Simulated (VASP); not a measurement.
# LiBr (Fm-3m) in VASP: notebook

Runs on LiBr. Level: PBEsol. Tasks: single point.

Program: VASP 6.6.1. These are calculated values, not measurements. Logs are shortened: lines on timing, memory, paths and dates and some standing lists are left out, and cuts for length are marked.

**1. The cell of the first run**

It takes space group Fm-3m (No. 225, cubic). The conventional cell has a = 5.107 Å, b = 5.107 Å, c = 5.107 Å, α = 90.00°, β = 90.00°, γ = 90.00°. Within 3.4 Å of Li (site symmetry m-3m) lie 6 Br at 2.55 Å. Br (site symmetry m-3m) has 6 Li at 2.55 Å within 3.4 Å.

**2. Single point, PBEsol (16.65 Å³/atom)**

INCAR

```
ALGO = Normal
EDIFF = 1E-6
ENCUT = 750
GGA = PS
GGA_COMPAT = F
ISIF = 2
ISMEAR = 0
LASPH = T
LCHARG = F
LREAL = F
LWAVE = F
NBANDS = 12
NELM = 120
PREC = Accurate
SIGMA = 0.05
```

KPOINTS

```
k-points
0
Gamma
  8 8 8
```

POSCAR

```
LiBr
1.0
    0.0000000000      2.5533596624      2.5533596624
    2.5533596624      0.0000000000      2.5533596624
    2.5533596624      2.5533596624      0.0000000000
Li Br
1 1
Direct
    0.0000000000      0.0000000000      0.0000000000
    0.5000000000      0.5000000000      0.5000000000
```

Potentials or basis: VASP PAW PBE potentials, release 64 (Li_sv, Br).

Launch:

```
> cat potpaw_PBE.64/Li_sv/POTCAR potpaw_PBE.64/Br/POTCAR > POTCAR
> mpirun -np 1 vasp_std > vasp.out
```

OUTCAR:

```text
EDIFF = 1E-6
   ENCUT = 750
   GGA = PS
   ISIF = 2
   ISMEAR = 0
   LASPH = T
   LREAL = F
   NELM = 120
   PREC = Accurate

 ion  position               nearest neighbor table
   1  0.000  0.000  0.000-   2 2.55   2 2.55   2 2.55   2 2.55   2 2.55   2 2.55
   2  0.500  0.500  0.500-   1 2.55   1 2.55   1 2.55   1 2.55   1 2.55   1 2.55

  LATTYP: Found a face centered cubic cell.
 ALAT       =     5.1067193248

  Lattice vectors:

 A1 = (   0.0000000000,   2.5533596624,   2.5533596624)
 A2 = (   2.5533596624,   0.0000000000,   2.5533596624)
 A3 = (   2.5533596624,   2.5533596624,   0.0000000000)

Analysis of symmetry for initial positions (statically):
=====================================================================
 Subroutine PRICEL returns:
 Original cell was already a primitive cell.

 Routine SETGRP: Setting up the symmetry group for a
 face centered cubic supercell.

 Subroutine GETGRP returns: Found 48 space group operations
 (whereof 48 operations were pure point group operations)
 out of a pool of 48 trial point group operations.

The static configuration has the point symmetry O_h .

Analysis of symmetry for dynamics (positions and initial velocities):
=====================================================================
 Subroutine PRICEL returns:
 Original cell was already a primitive cell.

 Routine SETGRP: Setting up the symmetry group for a
 face centered cubic supercell.

 Subroutine GETGRP returns: Found 48 space group operations
 (whereof 48 operations were pure point group operations)
 out of a pool of 48 trial point group operations.

The dynamic configuration has the point symmetry O_h .

 Subroutine INISYM returns: Found 48 space group operations
 (whereof 48 operations are pure point group operations),
 and found     1 'primitive' translations

----------------------------------------------------------------------------------------

                                     Primitive cell

  volume of cell :      33.2940

  direct lattice vectors                    reciprocal lattice vectors
     0.000000000  2.553359662  2.553359662    -0.195820435  0.195820435  0.195820435
     2.553359662  0.000000000  2.553359662     0.195820435 -0.195820435  0.195820435
     2.553359662  2.553359662  0.000000000     0.195820435  0.195820435 -0.195820435

  length of vectors
     3.610995864  3.610995864  3.610995864     0.339170943  0.339170943  0.339170943

  position of ions in fractional coordinates (direct lattice)
     0.000000000  0.000000000  0.000000000
     0.500000000  0.500000000  0.500000000

  ion indices of the primitive-cell ions
   primitive index   ion index
                 1           1
                 2           2

----------------------------------------------------------------------------------------

 KPOINTS: k-points

Automatic generation of k-mesh.
 Grid dimensions read from file:
 generate k-points for:    8    8    8

 Generating k-lattice:

  Cartesian coordinates                     Fractional coordinates (reciprocal lattice)
    -0.024477554  0.024477554  0.024477554     0.125000000  0.000000000  0.000000000
     0.024477554 -0.024477554  0.024477554     0.000000000  0.125000000  0.000000000
     0.024477554  0.024477554 -0.024477554     0.000000000  0.000000000  0.125000000

  Length of vectors
     0.042396368  0.042396368  0.042396368

  Shift w.r.t. Gamma in fractional coordinates (k-lattice)
     0.000000000  0.000000000  0.000000000

 Subroutine IBZKPT returns following result:
 ===========================================

 Found     29 irreducible k-points:

 Following reciprocal coordinates:
            Coordinates               Weight
  0.000000  0.000000  0.000000      1.000000
  0.125000  0.000000  0.000000      8.000000
  0.250000  0.000000  0.000000      8.000000
  0.375000  0.000000  0.000000      8.000000
  0.500000  0.000000  0.000000      4.000000
  0.125000  0.125000  0.000000      6.000000
[... 16 lines left out ...]
  0.500000  0.250000  0.125000     48.000000
 -0.375000  0.250000  0.125000     24.000000
 [... further k-points ...]
   k-points           NKPTS =     29   k-points in BZ     NKDIM =     29   number of bands    NBANDS=     12
   number of dos      NEDOS =    301   number of ions     NIONS =      2
   total plane-waves  NPLWV =  32768
   dimension x,y,z NGX =    32 NGY =   32 NGZ =   32
   dimension x,y,z NGXF=    64 NGYF=   64 NGZF=   64
   ions per type =               1   1
   NGX,Y,Z   is equivalent  to a cutoff of  14.73, 14.73, 14.73 a.u.
   NGXF,Y,Z  is equivalent  to a cutoff of  29.46, 29.46, 29.46 a.u.
 SYSTEM =  unknown system
   PREC   = accura    normal or accurate (medium, high low for compatibility)
   ISTART =      0    job   : 0-new  1-cont  2-samecut
   ICHARG =      2    charge: 1-file 2-atom 10-const
   ISPIN  =      1    spin polarized calculation?
   LNONCOLLINEAR =      F non collinear calculations
   LSORBIT =      F    spin-orbit coupling
   LASPH  =      T    aspherical Exc in radial PAW
   ENCUT  =  750.0 eV  55.12 Ry    7.42 a.u.   8.06  8.06  8.06*2*pi/ulx,y,z
   NELM   =    120;   NELMIN=  2; NELMDL= -5     # of ELM steps
   EDIFF  = 0.1E-05   stopping-criterion for ELM
   LREAL  =      F    real-space projection
   EDIFFG = 0.1E-04   stopping-criterion for IOM
   NSW    =      0    number of steps for IOM
   IBRION =     -1    ionic relax: 0-MD 1-quasi-New 2-CG
   NFREE  =      0    steps in history (QN), initial steepest desc. (CG)
   ISIF   =      2    stress and relaxation
   ISYM   =      2    0-nonsym 1-usesym 2-fastsym
   POTIM  = 0.5000    time-step for ionic-motion
   TEBEG  =    0.0;   TEEND  =   0.0 temperature during run
   PSTRESS=    0.0 pullay stress
   NELECT =      10.0000    total number of electrons
   NUPDOWN=      -1.0000    fix difference up-down
   EMIN   =  10.00;   EMAX   =-10.00  energy-range for DOS
   EFERMI =   0.00;   METHOD = LEGACY
   ISMEAR =     0;   SIGMA  =   0.05  broadening in eV -4-tet -1-fermi 0-gaus
   EFERMI_NEDOS =   21; number of points for ismear=-14 and -15
   IALGO  =     38    algorithm
   IMIX   =      4    mixing-type and parameters
     AMIX     =   0.40;   BMIX     =  1.00
     AMIX_MAG =   1.60;   BMIX_MAG =  1.00
  volume/ion in A,a.u.               =      16.65       112.34
  Fermi-wavevector in a.u.,A,eV,Ry     =   1.096359  2.071818 16.354248  1.202003
  Thomas-Fermi vector in A             =   2.232700
   LORBIT       =      0    0 simple, 1 ext, 2 COOP (PROOUT), +10 PAW based schemes
   GGA     = PS    functional components
   LHFCALC =     F    Hartree Fock is set to
   AEXX    =    0.0000 exact exchange contribution
   IVDW    =     0    specifies the selected vdW correction
   LEPSILON=     F    determine dielectric tensor
   LRPA    =     F    only Hartree local field effects (RPA)
 non-spin polarized calculation
 Gauss-broadening in eV      SIGMA  =   0.05
  energy-cutoff  :      750.00
  volume of cell :       33.29
 maximum number of plane-waves:      1588
   NGX = 17   NGY = 17   NGZ = 17

 number of electron      10.0000001 magnetization

 Free energy of the ion-electron system (eV)
  ---------------------------------------------------
  ext. energy  EPLUGINS =         0.00000000
  ---------------------------------------------------
  free energy    TOTEN  =        -6.81056525 eV

  energy without entropy =       -6.81056525  energy(sigma->0) =       -6.81056525

 E-fermi :   2.4226     XC(G=0):  -9.5457

 val. band max:        2.0292192945   @ k =   0.0000   0.0000   0.0000
 cond. band min:       7.5657783552   @ k =   0.5000   0.0000   0.0000
 fundamental gap:      5.5365590607
 Fermi energy:         2.4226483956

 k-point     1 :       0.0000    0.0000    0.0000
  band No.  band energies     occupation
      1     -41.4518      2.00000
      2     -12.3570      2.00000
      3       2.0292      2.00000
      4       2.0292      2.00000
      5       2.0292      2.00000
      6       7.9626      0.00000
      7      12.5274      0.00000
      8      12.5274      0.00000
      9      12.5274      0.00000
     10      15.1168      0.00000
     11      15.1168      0.00000
     12      15.1168      0.00000

 k-point     2 :       0.1250    0.0000    0.0000
  band No.  band energies     occupation
      1     -41.4513      2.00000
      2     -12.2534      2.00000
      3       1.2208      2.00000
      4       1.9641      2.00000
      5       1.9641      2.00000
      6       8.4830      0.00000
      7      11.8881      0.00000
      8      12.5039      0.00000
      9      12.5039      0.00000
     10      13.7838      0.00000
     11      13.7838      0.00000
     12      15.4669      0.00000

 k-point     3 :       0.2500    0.0000    0.0000
  band No.  band energies     occupation
      1     -41.4499      2.00000
      2     -11.9840      2.00000
      3      -0.2858      2.00000
      4       1.8194      2.00000
      5       1.8194      2.00000
      6       8.4172      0.00000
      7      11.2909      0.00000
      8      11.2909      0.00000
      9      12.6818      0.00000
     10      14.7812      0.00000
     11      14.7812      0.00000
     12      15.9490      0.00000
[... 286 lines left out ...]
 k-point    23 :       0.5000    0.2500    0.1250
  band No.  band energies     occupation
      1     -41.4478      2.00000
      2     -11.4930      2.00000
      3      -1.3097      2.00000
      4       0.1535      2.00000
      5       1.2476      2.00000
      6       9.5066      0.00000
      7      10.0890      0.00000
      8      11.4462      0.00000
      9      13.0782      0.00000
     10      15.7761      0.00000
     11      18.5046      0.00000
     12      19.1147      0.00000

 k-point    24 :      -0.3750    0.2500    0.1250
  band No.  band energies     occupation
      1     -41.4474      2.00000
      2     -11.3737      2.00000
      3      -1.6491      2.00000
      4       0.0236      2.00000
      5       1.1115      2.00000
      6       9.2551      0.00000
      7      10.0744      0.00000
      8      11.6544      0.00000
      9      13.9264      0.00000
     10      16.3988      0.00000
     11      17.3275      0.00000
     12      19.9927      0.00000

 [... further k-points ...]

------------------------ aborting loop because EDIFF is reached ----------------------------------------

  FORCE on cell =-STRESS in cart. coord.  units (eV):
  Direction    XX          YY          ZZ          XY          YZ          ZX
  --------------------------------------------------------------------------------------
  -------------------------------------------------------------------------------------
  Total        1.5250424      1.5250424      1.5250424      0.0000000     -0.0000000      0.0000000
  in kB       73.3882468     73.3882468     73.3882468      0.0000000     -0.0000000      0.0000000
  external PRESSURE =      73.3882468 kB  Pullay stress =       0.0000000 kB

 VOLUME and BASIS-vectors are now :
 -----------------------------------------------------------------------------
  energy-cutoff  :      750.00
  volume of cell :       33.29
      direct lattice vectors                 reciprocal lattice vectors
     0.000000000  2.553359662  2.553359662    -0.195820435  0.195820435  0.195820435
     2.553359662  0.000000000  2.553359662     0.195820435 -0.195820435  0.195820435
     2.553359662  2.553359662  0.000000000     0.195820435  0.195820435 -0.195820435

 POSITION                                       TOTAL-FORCE (eV/Angst)
 -----------------------------------------------------------------------------------
      0.00000      0.00000      0.00000        -0.000000      0.000000      0.000000
      2.55336      2.55336      2.55336         0.000000      0.000000      0.000000
 -----------------------------------------------------------------------------------
    total drift:                                0.000000     -0.000000      0.000000

  FREE ENERGIE OF THE ION-ELECTRON SYSTEM (eV)
  ---------------------------------------------------
  free  energy   TOTEN  =        -6.8105652543 eV

  energy  without entropy=       -6.8105652543  energy(sigma->0) =       -6.81056525
```

It took 7 s on 1 thread of Intel Xeon Platinum 8488C (Sapphire Rapids), shared host; peak memory 0.18 GiB.

Results:

| Property | Result |
| --- | --- |
| Free energy | -6.8106 eV |
| Pressure | 7.3 GPa |
| Band gap on the k mesh | 5.54 eV (least direct gap 5.93 eV) |

Caveat: the cell stands under pressure; the PAW data sets were made with another functional, which shifts forces and pressure a little. A k mesh can miss the band edges.

**3. Single point, PBEsol (17.44 Å³/atom)**

This run uses another cell than the first one, of 17.44 Å³/atom.

INCAR

```
PREC = Accurate ; ENCUT = 750
EDIFF = 1E-6 ; ISMEAR = 0
SIGMA = 0.05 ; LREAL = False
LASPH = True ; NELM = 120
ALGO = Normal ; ISIF = 2
LWAVE = False ; LCHARG = False
GGA = PS ; NBANDS = 12
GGA_COMPAT = False
```

KPOINTS

```
Automatic mesh
0
Gamma
  8 8 8
```

POSCAR

```
LiBr
1.0
    0.0000000000      2.5932269473      2.5932269473
    2.5932269473      0.0000000000      2.5932269473
    2.5932269473      2.5932269473      0.0000000000
Li Br
1 1
Direct
    0.0000000000      0.0000000000      0.0000000000
    0.5000000000      0.5000000000      0.5000000000
```

Potentials or basis: VASP PAW PBE potentials, release 64 (Li_sv, Br).

Launch:

```
> cat potpaw_PBE.64/Li_sv/POTCAR potpaw_PBE.64/Br/POTCAR > POTCAR
> mpirun -np 1 vasp_std > vasp.out
```

OUTCAR:

```text
PREC = Accurate
   ENCUT = 750
   EDIFF = 1E-6
   ISMEAR = 0
   LREAL = False
   LASPH = True
   NELM = 120
   ISIF = 2
   GGA = PS

 ion  position               nearest neighbor table
   1  0.000  0.000  0.000-   2 2.59   2 2.59   2 2.59   2 2.59   2 2.59   2 2.59
   2  0.500  0.500  0.500-   1 2.59   1 2.59   1 2.59   1 2.59   1 2.59   1 2.59

  LATTYP: Found a face centered cubic cell.
 ALAT       =     5.1864538946

  Lattice vectors:

 A1 = (   0.0000000000,   2.5932269473,   2.5932269473)
[... 549 lines left out ...]
------------------------ aborting loop because EDIFF is reached ----------------------------------------

  FORCE on cell =-STRESS in cart. coord.  units (eV):
  Direction    XX          YY          ZZ          XY          YZ          ZX
  --------------------------------------------------------------------------------------
  -------------------------------------------------------------------------------------
  Total        1.0540426      1.0540426      1.0540426     -0.0000000      0.0000000      0.0000000
  in kB       48.4191505     48.4191505     48.4191505     -0.0000000      0.0000000      0.0000000
  external PRESSURE =      48.4191505 kB  Pullay stress =       0.0000000 kB

 VOLUME and BASIS-vectors are now :
 -----------------------------------------------------------------------------
  energy-cutoff  :      750.00
  volume of cell :       34.88
      direct lattice vectors                 reciprocal lattice vectors
     0.000000000  2.593226947  2.593226947    -0.192809966  0.192809966  0.192809966
     2.593226947  0.000000000  2.593226947     0.192809966 -0.192809966  0.192809966
     2.593226947  2.593226947  0.000000000     0.192809966  0.192809966 -0.192809966

 POSITION                                       TOTAL-FORCE (eV/Angst)
 -----------------------------------------------------------------------------------
      0.00000      0.00000      0.00000         0.000000     -0.000000      0.000000
      2.59323      2.59323      2.59323        -0.000000      0.000000     -0.000000
 -----------------------------------------------------------------------------------
    total drift:                                0.000000      0.000000      0.000000

  FREE ENERGIE OF THE ION-ELECTRON SYSTEM (eV)
  ---------------------------------------------------
  free  energy   TOTEN  =        -6.8707671745 eV

  energy  without entropy=       -6.8707671745  energy(sigma->0) =       -6.87076717
```

OSZICAR:

```text
N       E                     dE             d eps       ncg     rms          rms(c)
DAV:   1     0.459110359304E+02    0.45911E+02   -0.50224E+03   696   0.101E+03
DAV:   2    -0.403621777505E+01   -0.49947E+02   -0.47649E+02   912   0.150E+02
DAV:   3    -0.684320079790E+01   -0.28070E+01   -0.27975E+01   928   0.370E+01
DAV:   4    -0.689776840039E+01   -0.54568E-01   -0.54539E-01   940   0.497E+00
DAV:   5    -0.689823889998E+01   -0.47050E-03   -0.47049E-03   936   0.450E-01    0.234E+00
DAV:   6    -0.687256124127E+01    0.25678E-01   -0.35254E-02   900   0.894E-01    0.142E+00
DAV:   7    -0.687024657394E+01    0.23147E-02   -0.24262E-02  1028   0.836E-01    0.388E-01
DAV:   8    -0.687075959682E+01   -0.51302E-03   -0.19206E-03   840   0.293E-01    0.426E-02
DAV:   9    -0.687075925181E+01    0.34501E-06   -0.39474E-05   844   0.474E-02    0.129E-02
DAV:  10    -0.687076675697E+01   -0.75052E-05   -0.93638E-06   852   0.231E-02    0.362E-03
DAV:  11    -0.687076717445E+01   -0.41748E-06   -0.10319E-06   560   0.689E-03
   1 F= -.68707672E+01 E0= -.68707672E+01  d E =-.198085E-29
```

stdout:

```text
POSCAR found type information on POSCAR LiBr
 POSCAR found :  2 types and       2 ions
 scaLAPACK will be used
 -----------------------------------------------------------------------------
|                                                                             |
|                                                                             |
|     You enforced a specific xc type in the INCAR file but a different       |
|     I HOPE YOU KNOW WHAT YOU ARE DOING!                                     |
|                                                                             |
 -----------------------------------------------------------------------------

 LDA part: xc-table for (Slater+PW92), standard interpolation
 POSCAR, INCAR and KPOINTS ok, starting setup
 FFT: planning ... GRIDC
 FFT: planning ... GRID_SOFT
 FFT: planning ... GRID
 WAVECAR not read
 entering main loop
```

Wall time 10 s (1 thread of Intel Xeon Platinum 8488C (Sapphire Rapids), shared host); peak memory 0.2 GiB.

Results:

| Quantity | Value |
| --- | --- |
| Free energy | -6.8708 eV |
| Pressure | 4.8 GPa |
| Band gap on the k mesh | 5.52 eV (least direct gap 5.65 eV) |

Levels at points of the mesh, in eV from the valence-band top:
```csv
k point,band 2,band 3,band 4,band 5,band 6,band 7,band 8,band 9
"(0.00, 0.00, 0.00)",-14.16,0.00,0.00,0.00,5.65,10.49,10.49,10.49
"(0.50, 0.00, 0.00)",-13.43,-3.77,-0.36,-0.36,5.52,8.00,8.00,13.56
"(0.50, 0.50, 0.00)",-13.11,-3.86,-1.56,-1.56,6.39,6.58,13.06,13.55
```

Caveat: the cell stands under pressure; the PAW data sets were made with another functional, which shifts forces and pressure a little. A k mesh can miss the band edges.
